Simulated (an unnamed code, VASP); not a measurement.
**RbBr: VASP beside the unnamed code**

```
CELL_PARAMETERS angstrom
0.00000 3.47210 3.47210
3.47210 0.00000 3.47210
3.47210 3.47210 0.00000
ATOMIC_POSITIONS crystal
Rb 0.00000 0.00000 0.00000
Br 0.50000 0.50000 0.50000
```

Alike in both runs: task single point; functional LDA; k mesh 7 × 7 × 7; occupations fermi-dirac, width 0.05 eV; no spin polarisation.

```csv
,VASP,unnamed code
version,VASP 6.6.1,unnamed code
potentials or method,"VASP PAW LDA potentials, release 64 (Rb_sv, Br)",unnamed-code PAW
plane-wave cutoff (eV),500,420
valence electrons in the cell,16,16
```

VASP gave:

- gap on the k mesh at the Fermi level (eV): 3.87
- least direct gap on the mesh (eV): 3.87
- pressure (GPa): -1.6

**Question.** What did the unnamed code give for the same quantities?

**Answer.** gap on the k mesh at the Fermi level (eV): 3.86; least direct gap on the mesh (eV): 3.86; pressure (GPa): -1.6.

LDA's correlation is that of Perdew and Zunger in VASP and of Perdew and Wang (1992) in the unnamed code.

Noted on the unnamed code's run: odd divisions of the mesh miss points on the zone boundary, where band edges often lie, so the gap on the mesh can be too wide.

Cost of the runs:

|  | VASP | unnamed code |
| --- | --- | --- |
| wall time | not given | 1.4 s |
| run on | 1 core | 1 thread |
| processor | Intel Xeon Platinum 8375C (Ice Lake) | Intel Xeon at 2.3 GHz |
| launch command | `mpirun -np 1 vasp_std > vasp.out` | `dft run input.yaml --threads 1 --pin off --max-ram 3584MiB --backend cpu --events-out ev --progress --plain --runs-dir out` |

Each time is that of a single run on a shared host, so it is rough. A run may also have computed things that aren't shown. The unnamed code was a development build.
